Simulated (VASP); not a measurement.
Write the native input for VASP 6.6.1 that does the following.

| Item | Value |
| --- | --- |
| Task | single point |
| Functional | LDA |
| Potentials or basis | VASP PAW LDA potentials, release 64 (W_sv, Ta_sv_GW, C) |
| Cutoff | 700 eV |
| k mesh | 10 × 10 × 10 |
| Occupations | fermi-dirac, width 0.05 eV |
| Spin | no spin polarisation |
| Hubbard terms | Ta d U = 5.0 eV, W d U = 5.0 eV |
| Dipole correction | no |
| Further INCAR settings | ALGO = Normal; EDIFF = 1e-06; NBANDS = 26 |

The structure of TaWC2 lies in POSCAR:

```
TaWC2
1.0
    1.5718551461      0.9075109917      5.1016196719
   -1.5718551461      0.9075109917      5.1016196719
    0.0000000000     -1.8150219835      5.1016196719
W Ta C
1 1 2
Direct
    0.0000000000      0.0000000000      0.0000000000
    0.5000000000      0.5000000000      0.5000000000
    0.2509330000      0.2509330000      0.2509330000
    0.7490670000      0.7490670000      0.7490670000
```

One way to write it, as run:

INCAR

```
ALGO = Normal
EDIFF = 1E-6
ENCUT = 700
GGA = CA
GGA_COMPAT = F
ISIF = 2
ISMEAR = -1
LASPH = T
LCHARG = F
LDAU = T
LDAUJ = 0 0 0
LDAUL = 2 2 -1
LDAUPRINT = 1
LDAUTYPE = 2
LDAUU = 5 5 0
LMAXMIX = 4
LREAL = F
LWAVE = F
NBANDS = 26
NELM = 200
PREC = Accurate
SIGMA = 0.05
```

KPOINTS

```
k-points
0
Gamma
  10 10 10
```

Potentials or basis: VASP PAW LDA potentials, release 64 (W_sv, Ta_sv_GW, C).

Launch:

```bash
$ cat potpaw_LDA.64/W_sv/POTCAR potpaw_LDA.64/Ta_sv_GW/POTCAR potpaw_LDA.64/C/POTCAR > POTCAR
$ mpirun -np 1 vasp_std > vasp.out
```

It gave:

```
Pressure               : -3.1 GPa
Largest force          : 0.060 eV/Å
Band gap on the k mesh : zero (an odd number of electrons rules out a gap without spin polarisation)
```

Caveat: the cell stands under tension; spin-orbit coupling is left out, which moves the levels of the heavy elements; an odd number of electrons without spin polarisation forces a metal; a magnetic or distorted state may lie lower; U without spin polarisation on a metal has little footing; the U is typed as a test and isn't derived for this compound.

Run time: 22 min on 1 thread of AMD EPYC 7571, with other jobs on the host, peak memory 0.4 GiB.
